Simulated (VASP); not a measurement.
# SnO2 (P6_3/mmc) in VASP: single point with LDA

Aim: the single point of SnO2 with LDA.

Everything below comes from runs of VASP 6.6.1. Logs are shortened: lines on timing, memory, paths and dates and some standing lists are left out, and cuts for length are marked.

## 1. The cell of the first run

It takes space group P6_3/mmc (No. 194, hexagonal). Conventional cell: a = 3.170 Å, b = 3.170 Å, c = 10.414 Å, α = 90.00°, β = 90.00°, γ = 120.00°. Within 2.8 Å of Sn (site symmetry -3m) lie 6 O at 2.08 Å. O (site symmetry 3m) has 3 Sn at 2.08 Å and 3 O at 2.70 Å within 2.8 Å.

## 2. Single point, LDA

File INCAR:

```
SYSTEM = SnO2
  PREC = Accurate
  ENCUT = 600
  EDIFF = 1E-6
  ISMEAR = 0
  SIGMA = 0.05
  LREAL = .False.
  LASPH = .True.
  NELM = 120
  ALGO = Normal
  ISIF = 2
  LWAVE = .False.
  LCHARG = .False.
  NBANDS = 35
  GGA_COMPAT = .False.
```

File KPOINTS:

```
regular mesh
0
Gamma
  18 18 3
  0 0 0
```

File POSCAR:

```
SnO2
1.0
    3.1699696622      0.0000000000      0.0000000000
   -1.5849848311      2.7452742567      0.0000000000
    0.0000000000      0.0000000000     10.4142335761
Sn O
2 4
Direct
    0.0000000000      0.0000000000      0.5000000000
    0.0000000000      0.0000000000      0.0000000000
    0.6666666667      0.3333333333      0.4048060823
    0.6666666667      0.3333333333      0.0951939177
    0.3333333333      0.6666666667      0.5951939177
    0.3333333333      0.6666666667      0.9048060823
```

Potentials or basis: VASP PAW LDA potentials, release 64 (Sn_d, O).

Started as:

```bash
$ cat potpaw_LDA.64/Sn_d/POTCAR potpaw_LDA.64/O/POTCAR > POTCAR
$ mpirun -np 1 vasp_std > vasp.out
```

OUTCAR:

```text
SYSTEM = SnO2
   PREC = Accurate
   ENCUT = 600
   EDIFF = 1E-6
   ISMEAR = 0
   LREAL = .False.
   LASPH = .True.
   NELM = 120
   ISIF = 2

 ion  position               nearest neighbor table
   1  0.000  0.000  0.500-   3 2.08   5 2.08   3 2.08   5 2.08   3 2.08   5 2.08
   2  0.000  0.000  0.000-   4 2.08   6 2.08   4 2.08   6 2.08   4 2.08   6 2.08
   3  0.667  0.333  0.405-   1 2.08   1 2.08   1 2.08
   4  0.667  0.333  0.095-   2 2.08   2 2.08   2 2.08
   5  0.333  0.667  0.595-   1 2.08   1 2.08   1 2.08
   6  0.333  0.667  0.905-   2 2.08   2 2.08   2 2.08

  LATTYP: Found a hexagonal cell.
 ALAT       =     3.1699696622
 C/A-ratio  =     3.2852786259

  Lattice vectors:

 A1 = (   3.1699696622,   0.0000000000,   0.0000000000)
 A2 = (  -1.5849848311,   2.7452742567,   0.0000000000)
 A3 = (   0.0000000000,   0.0000000000,  10.4142335761)

Analysis of symmetry for initial positions (statically):
=====================================================================
 Subroutine PRICEL returns:
 Original cell was already a primitive cell.

 Routine SETGRP: Setting up the symmetry group for a
 hexagonal supercell.

 Subroutine GETGRP returns: Found 24 space group operations
 (whereof 12 operations were pure point group operations)
 out of a pool of 24 trial point group operations.

The static configuration has the point symmetry D_3d.
 The point group associated with its full space group is D_6h.

Analysis of symmetry for dynamics (positions and initial velocities):
=====================================================================
 Subroutine PRICEL returns:
 Original cell was already a primitive cell.

 Routine SETGRP: Setting up the symmetry group for a
 hexagonal supercell.

 Subroutine GETGRP returns: Found 24 space group operations
 (whereof 12 operations were pure point group operations)
 out of a pool of 24 trial point group operations.

The dynamic configuration has the point symmetry D_3d.
 The point group associated with its full space group is D_6h.

 Subroutine INISYM returns: Found 24 space group operations
 (whereof 12 operations are pure point group operations),
 and found     1 'primitive' translations

----------------------------------------------------------------------------------------

                                     Primitive cell

  volume of cell :      90.6292

  direct lattice vectors                    reciprocal lattice vectors
     3.169969662  0.000000000  0.000000000     0.315460432  0.182131166  0.000000000
    -1.584984831  2.745274257  0.000000000     0.000000000  0.364262331  0.000000000
     0.000000000  0.000000000 10.414233576     0.000000000  0.000000000  0.096022429

  length of vectors
     3.169969662  3.169969662 10.414233576     0.364262331  0.364262331  0.096022429

  position of ions in fractional coordinates (direct lattice)
     0.000000000  0.000000000  0.500000000
     0.000000000  0.000000000  0.000000000
     0.666666667  0.333333333  0.404806082
     0.666666667  0.333333333  0.095193918
     0.333333333  0.666666667  0.595193918
     0.333333333  0.666666667  0.904806082

  ion indices of the primitive-cell ions
   primitive index   ion index
                 1           1
                 2           2
                 3           3
                 4           4
                 5           5
                 6           6

----------------------------------------------------------------------------------------

 KPOINTS: regular mesh

Automatic generation of k-mesh.
 Grid dimensions read from file:
 generate k-points for:   18   18    3

 Generating k-lattice:

  Cartesian coordinates                     Fractional coordinates (reciprocal lattice)
     0.017525580  0.010118398  0.000000000     0.055555556 -0.000000000  0.000000000
     0.000000000  0.020236796  0.000000000     0.000000000  0.055555556  0.000000000
     0.000000000  0.000000000  0.032007476     0.000000000  0.000000000  0.333333333

  Length of vectors
     0.020236796  0.020236796  0.032007476

  Shift w.r.t. Gamma in fractional coordinates (k-lattice)
     0.000000000  0.000000000  0.000000000

 Subroutine IBZKPT returns following result:
 ===========================================

 Found     74 irreducible k-points:

 Following reciprocal coordinates:
            Coordinates               Weight
  0.000000  0.000000  0.000000      1.000000
  0.055556 -0.000000  0.000000      6.000000
  0.111111 -0.000000  0.000000      6.000000
  0.166667  0.000000  0.000000      6.000000
  0.222222  0.000000  0.000000      6.000000
  0.277778  0.000000  0.000000      6.000000
[... 16 lines left out ...]
  0.333333  0.111111  0.000000     12.000000
  0.388889  0.111111  0.000000     12.000000
 [... further k-points ...]
   k-points           NKPTS =     74   k-points in BZ     NKDIM =     74   number of bands    NBANDS=     35
   number of dos      NEDOS =    301   number of ions     NIONS =      6
   total plane-waves  NPLWV =  65856
   dimension x,y,z NGX =    28 NGY =   28 NGZ =   84
   dimension x,y,z NGXF=    56 NGYF=   56 NGZF=  168
   ions per type =               2   4
   NGX,Y,Z   is equivalent  to a cutoff of  14.68, 14.68, 13.41 a.u.
   NGXF,Y,Z  is equivalent  to a cutoff of  29.37, 29.37, 26.82 a.u.
 SYSTEM =  SnO2
   PREC   = accura    normal or accurate (medium, high low for compatibility)
   ISTART =      0    job   : 0-new  1-cont  2-samecut
   ICHARG =      2    charge: 1-file 2-atom 10-const
   ISPIN  =      1    spin polarized calculation?
   LNONCOLLINEAR =      F non collinear calculations
   LSORBIT =      F    spin-orbit coupling
   LASPH  =      T    aspherical Exc in radial PAW
   ENCUT  =  600.0 eV  44.10 Ry    6.64 a.u.   6.33  6.33 20.80*2*pi/ulx,y,z
   NELM   =    120;   NELMIN=  2; NELMDL= -5     # of ELM steps
   EDIFF  = 0.1E-05   stopping-criterion for ELM
   LREAL  =      F    real-space projection
   EDIFFG = 0.1E-04   stopping-criterion for IOM
   NSW    =      0    number of steps for IOM
   IBRION =     -1    ionic relax: 0-MD 1-quasi-New 2-CG
   NFREE  =      0    steps in history (QN), initial steepest desc. (CG)
   ISIF   =      2    stress and relaxation
   ISYM   =      2    0-nonsym 1-usesym 2-fastsym
   POTIM  = 0.5000    time-step for ionic-motion
   TEBEG  =    0.0;   TEEND  =   0.0 temperature during run
   PSTRESS=    0.0 pullay stress
   NELECT =      52.0000    total number of electrons
   NUPDOWN=      -1.0000    fix difference up-down
   EMIN   =  10.00;   EMAX   =-10.00  energy-range for DOS
   EFERMI =   0.00;   METHOD = LEGACY
   ISMEAR =     0;   SIGMA  =   0.05  broadening in eV -4-tet -1-fermi 0-gaus
   EFERMI_NEDOS =   21; number of points for ismear=-14 and -15
   IALGO  =     38    algorithm
   IMIX   =      4    mixing-type and parameters
     AMIX     =   0.40;   BMIX     =  1.00
     AMIX_MAG =   1.60;   BMIX_MAG =  1.00
  volume/ion in A,a.u.               =      15.10       101.93
  Fermi-wavevector in a.u.,A,eV,Ry     =   1.360358  2.570704 25.178588  1.850574
  Thomas-Fermi vector in A             =   2.487027
   LORBIT       =      0    0 simple, 1 ext, 2 COOP (PROOUT), +10 PAW based schemes
   GGA     = CA    functional components
   LHFCALC =     F    Hartree Fock is set to
   AEXX    =    0.0000 exact exchange contribution
   IVDW    =     0    specifies the selected vdW correction
   LEPSILON=     F    determine dielectric tensor
   LRPA    =     F    only Hartree local field effects (RPA)
 non-spin polarized calculation
 Gauss-broadening in eV      SIGMA  =   0.05
  energy-cutoff  :      600.00
  volume of cell :       90.63
 maximum number of plane-waves:      3049
 NGX is ok and might be reduce to    28

 number of electron      52.0000007 magnetization

 Free energy of the ion-electron system (eV)
  ---------------------------------------------------
  ext. energy  EPLUGINS =         0.00000000
  ---------------------------------------------------
  free energy    TOTEN  =       -40.85500266 eV

  energy without entropy =      -40.85500266  energy(sigma->0) =      -40.85500266

 E-fermi :   2.7962     XC(G=0): -10.1197

 val. band max:        2.5142022046   @ k =   0.2222   0.2222   0.0000
 cond. band min:       4.7706975405   @ k =   0.0000   0.0000   0.0000
 fundamental gap:      2.2564953359
 Fermi energy:         2.7961970970

 k-point     1 :       0.0000    0.0000    0.0000
  band No.  band energies     occupation
      1     -17.4970      2.00000
      2     -17.4950      2.00000
      3     -17.1969      2.00000
      4     -17.1969      2.00000
      5     -17.1969      2.00000
      6     -17.1969      2.00000
[... 27 lines left out ...]
     34      13.8237      0.00000
     35      13.9016      0.00000

 k-point     2 :       0.0556   -0.0000    0.0000
  band No.  band energies     occupation
      1     -17.4788      2.00000
      2     -17.4769      2.00000
      3     -17.2273      2.00000
      4     -17.2269      2.00000
      5     -17.1886      2.00000
      6     -17.1885      2.00000
[... 27 lines left out ...]
     34      13.8086      0.00000
     35      13.9130      0.00000

 k-point     3 :       0.1111   -0.0000    0.0000
  band No.  band energies     occupation
      1     -17.4389      2.00000
      2     -17.4372      2.00000
      3     -17.3047      2.00000
      4     -17.3035      2.00000
      5     -17.1651      2.00000
      6     -17.1650      2.00000
[... 27 lines left out ...]
     34      13.7889      0.00000
     35      14.1132      0.00000
[... 723 lines left out ...]
 k-point    23 :       0.3333    0.1111    0.0000
  band No.  band energies     occupation
      1     -17.9960      2.00000
      2     -17.9919      2.00000
      3     -17.1954      2.00000
      4     -17.1942      2.00000
      5     -17.0856      2.00000
      6     -17.0852      2.00000
[... 27 lines left out ...]
     34      14.3300      0.00000
     35      14.4963      0.00000

 k-point    24 :       0.3889    0.1111    0.0000
  band No.  band energies     occupation
      1     -18.0554      2.00000
      2     -18.0513      2.00000
      3     -17.1814      2.00000
      4     -17.1802      2.00000
      5     -17.0992      2.00000
      6     -17.0987      2.00000
[... 27 lines left out ...]
     34      14.3586      0.00000
     35      14.4829      0.00000

 [... further k-points ...]

------------------------ aborting loop because EDIFF is reached ----------------------------------------

  FORCE on cell =-STRESS in cart. coord.  units (eV):
  Direction    XX          YY          ZZ          XY          YZ          ZX
  --------------------------------------------------------------------------------------
  -------------------------------------------------------------------------------------
  Total        0.5261032      0.5261032      0.0771611     -0.0000000      0.0000000      0.0000000
  in kB        9.3006509      9.3006509      1.3640826     -0.0000000      0.0000000      0.0000000
  external PRESSURE =       6.6551281 kB  Pullay stress =       0.0000000 kB

 VOLUME and BASIS-vectors are now :
 -----------------------------------------------------------------------------
  energy-cutoff  :      600.00
  volume of cell :       90.63
      direct lattice vectors                 reciprocal lattice vectors
     3.169969662  0.000000000  0.000000000     0.315460432  0.182131166  0.000000000
    -1.584984831  2.745274257  0.000000000     0.000000000  0.364262331  0.000000000
     0.000000000  0.000000000 10.414233576     0.000000000  0.000000000  0.096022429

 POSITION                                       TOTAL-FORCE (eV/Angst)
 -----------------------------------------------------------------------------------
      0.00000      0.00000      5.20712         0.000000      0.000000      0.000000
      0.00000      0.00000      0.00000         0.000000      0.000000      0.000000
      1.58498      0.91509      4.21575         0.000000      0.000000     -0.066768
      1.58498      0.91509      0.99137        -0.000000     -0.000000      0.066768
     -0.00000      1.83018      6.19849         0.000000      0.000000      0.066768
     -0.00000      1.83018      9.42286        -0.000000     -0.000000     -0.066768
 -----------------------------------------------------------------------------------
    total drift:                               -0.000000     -0.000000      0.000000

  FREE ENERGIE OF THE ION-ELECTRON SYSTEM (eV)
  ---------------------------------------------------
  free  energy   TOTEN  =       -40.8550026582 eV

  energy  without entropy=      -40.8550026582  energy(sigma->0) =      -40.85500266
```

It took 9.7 min on 1 thread of Intel Xeon 8259CL, shared host; peak memory 0.36 GiB.

Results:

```
Free energy            : -40.8550 eV
Pressure               : 0.7 GPa
Largest force          : 0.067 eV/Å
Band gap on the k mesh : 2.26 eV (least direct gap 2.77 eV)
```

Forces in eV/Å, atoms in the order of the input:
```
Sn   0.000  0.000  0.000
Sn   0.000  0.000  0.000
O    0.000  0.000 -0.067
O    0.000  0.000  0.067
O    0.000  0.000  0.067
O    0.000  0.000 -0.067
```

Stress tensor (GPa, compression positive):
```
0.93 0.00 0.00
0.00 0.93 0.00
0.00 0.00 0.14
```

Caveat: spin-orbit coupling is left out, which moves the levels of the heavy elements. A k mesh can miss the band edges.
